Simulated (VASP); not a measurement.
Here is a VASP 6.6.1 calculation.

Contents of INCAR:

```
SYSTEM = Ga2SiS
PREC = Accurate
ENCUT = 500
EDIFF = 1E-6
ISMEAR = 0
SIGMA = 0.15
LREAL = .FALSE.
LASPH = .TRUE.
NELM = 120
ALGO = Normal
ISIF = 2
LWAVE = .FALSE.
LCHARG = .TRUE.
GGA = PE
LELF = .TRUE.
LVHAR = .TRUE.
NBANDS = 26
GGA_COMPAT = .FALSE.
```

KPOINTS

```
Automatic mesh
0
G
  3 3 4
  0 0 0
```

The input POSCAR:

```
Ga2SiS
1.0
    4.3538741769     -3.5125106305     -0.5475407721
    4.3538741769      3.5125106305     -0.5475407721
   -2.9734958864      0.0000000000      3.7639472709
Ga Si S
2 1 1
Direct
    0.0000000000      0.5000000000      0.0000000000
    0.5000000000      0.0000000000      0.0000000000
    0.0000000000      0.0000000000      0.5000000000
    0.0000000000      0.0000000000      0.0000000000
```

Potentials or basis: VASP PAW PBE potentials, release 64 (Ga_d, Si, S).

The run is started by

```bash
$ cat potpaw_PBE.64/Ga_d/POTCAR potpaw_PBE.64/Si/POTCAR potpaw_PBE.64/S/POTCAR > POTCAR
$ mpirun -np 1 vasp_std > vasp.out
```

Problem. Estimate the pressure.

Solution. 0.3 GPa.

Problem. Estimate the band gap on the k mesh.

Solution. Zero (bands 18 and 19 overlap by 1.16 eV).

Stress tensor (GPa, compression positive):
```
 0.69  0.00 -0.24
 0.00  0.36  0.00
-0.24  0.00 -0.28
```

Caveat: the k points lie up to 0.45 Å⁻¹ apart, too coarse for converged energies and pressures of a metal.

The PBE single point behind this (4 atoms in its input) took 61 s of wall time on one MPI rank of Intel Xeon (Emerald Rapids). The host was shared with other jobs, which can slow a run.
